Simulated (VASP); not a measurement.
# Si2Sn: relaxation of cell and atoms with PBE

Crystal: Si2Sn.

```
Si Sn
1.0
     3.85000    0.00000    0.00000
    -1.92500    3.33420    0.00000
     0.00000    0.00000    5.10000
Si Sn
2 1
Direct
  0.33333 0.66667 0.42000
  0.66667 0.33333 0.58000
  0.00000 0.00000 0.00000
```

| Quantity | Value |
| --- | --- |
| Program | VASP 6.6.1 |
| Task | relaxation of cell and atoms |
| Functional | PBE |
| Potentials or basis | VASP PAW PBE potentials, release 64 (Si, Sn_d) |
| Cutoff | 500 eV |
| k mesh | 6 × 6 × 4 |
| Occupations | gaussian, width 0.2 eV |
| Spin | no spin polarisation |
| Dipole correction | no |
| Further INCAR settings | ALGO = Normal; EDIFF = 1e-07; IBRION = 2; EDIFFG = -0.08; NSW = 36; ISIF = 3 |

```json
{
 "Relaxed volume": "20.57 Å³/atom",
 "Relaxed cell": "a = 3.827 Å, b = 3.827 Å, c = 4.866 Å, α = 90.00°, β = 90.00°, γ = 120.00°",
 "Space group after relaxing (to 0.1 Å)": "P-3m1 (No. 164)",
 "Energy gained by relaxing": "28.2 meV/atom",
 "Ionic steps": "6",
 "Pressure after relaxing": "0.2 GPa",
 "Largest force after relaxing": "0.064 eV/Å",
 "Band gap on the k mesh": "zero (bands 11 and 12 overlap by 2.98 eV)"
}
```

Forces on the atoms (eV/Å):
```
Si   0.000  0.000  0.064
Si   0.000  0.000 -0.064
Sn   0.000  0.000  0.000
```

Stress tensor (GPa, compression positive):
```
 0.55  0.00  0.00
 0.00  0.55  0.00
 0.00  0.00 -0.36
```

Step by step:
```csv
step,energy change (eV),largest force (eV/Å),pressure (GPa),volume (Å³)
1,0.0000,0.5297,-1.33,65.47
2,-0.0359,0.4686,-0.17,63.76
3,-0.0585,0.3209,2.24,60.98
4,-0.0763,0.1103,1.42,61.15
5,-0.0819,0.0910,0.71,61.31
6,-0.0847,0.0640,0.25,61.72
```

Final structure:
```
CELL_PARAMETERS angstrom
3.82696 0.00000 0.00000
-1.91348 3.31425 0.00000
0.00000 0.00000 4.86644
ATOMIC_POSITIONS crystal
Si 0.33333 0.66667 0.39860
Si 0.66667 0.33333 0.60140
Sn 0.00000 0.00000 0.00000
```

Levels at points of the mesh, in eV from the Fermi level:
| k point | band 7 | band 8 | band 9 | band 10 | band 11 | band 12 | band 13 | band 14 | band 15 |
| --- | --- | --- | --- | --- | --- | --- | --- | --- | --- |
| (0.00, 0.00, 0.00) | -6.35 | -5.64 | -0.74 | -0.74 | 1.01 | 1.01 | 1.86 | 3.88 | 6.58 |
| (0.50, 0.00, 0.00) | -8.84 | -4.25 | -2.93 | -2.61 | -2.27 | -1.53 | 1.40 | 3.19 | 4.45 |
| (0.00, 0.00, 0.50) | -9.92 | -0.67 | -0.67 | 0.28 | 0.97 | 2.49 | 2.49 | 2.67 | 2.99 |
| (0.50, 0.00, 0.50) | -7.64 | -7.15 | -5.41 | -2.24 | -0.38 | 0.26 | 0.70 | 4.50 | 5.83 |

It took 98 s on 1 thread of Intel Xeon 8481C (shared host), peak memory 0.19 GiB.

Caveat: spin-orbit coupling is left out, which moves the levels of the heavy elements; the relaxation stopped at a loose force limit of 0.08 eV/Å, so its end isn't a converged minimum.
